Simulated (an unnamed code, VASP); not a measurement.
**Sb in VASP and in the unnamed code**

```
Sb
1.0
    -1.50500    1.50500    2.55440
     1.50500   -1.50500    2.55440
     1.50500    1.50500   -2.55440
Sb
1
Direct
  0.00000 0.00000 0.00000
```

Change from the starting cell: zz strain of +3 %, crystal datasets.

Alike in both runs: task electric field gradients; functional PBEsol; k mesh 19 × 19 × 19; occupations fermi-dirac, width 0.05 eV; no spin polarisation.

|  | VASP | unnamed code |
| --- | --- | --- |
| version | VASP 6.6.1 | unnamed code |
| potentials or method | VASP PAW PBE potentials, release 64 (Sb), cutoff 400 eV | all-electron PAW with datasets made for the crystal, scalar-relativistic |

|  | VASP | unnamed code | unnamed code less VASP |
| --- | --- | --- | --- |
| pressure (GPa) | 12.1 | 11.9 | -0.15 |
| traceless stress, the component that is largest in VASP (GPa) | -1.51 | -1.38 | +0.124 |
| size of Vzz on the site where it differs most (V/Å²) | 41.2 | 41.5 | +0.31 |

VASP's potentials were made for PBE, not for PBEsol. The unnamed code ran all-electron here, and VASP with PAW potentials.

Spin-orbit coupling is off throughout.

How long it took:

- unnamed code: 12 s of wall time on 1 thread of an Arm Neoverse V2, started by `dft run input.yaml --threads 1 --pin off --max-ram 3072MiB --backend cpu --events-out ev --progress --plain --runs-dir out`.

Each time is that of a single run on a shared host, so it is rough. A run may also have computed things that aren't shown. The unnamed code was a development build.
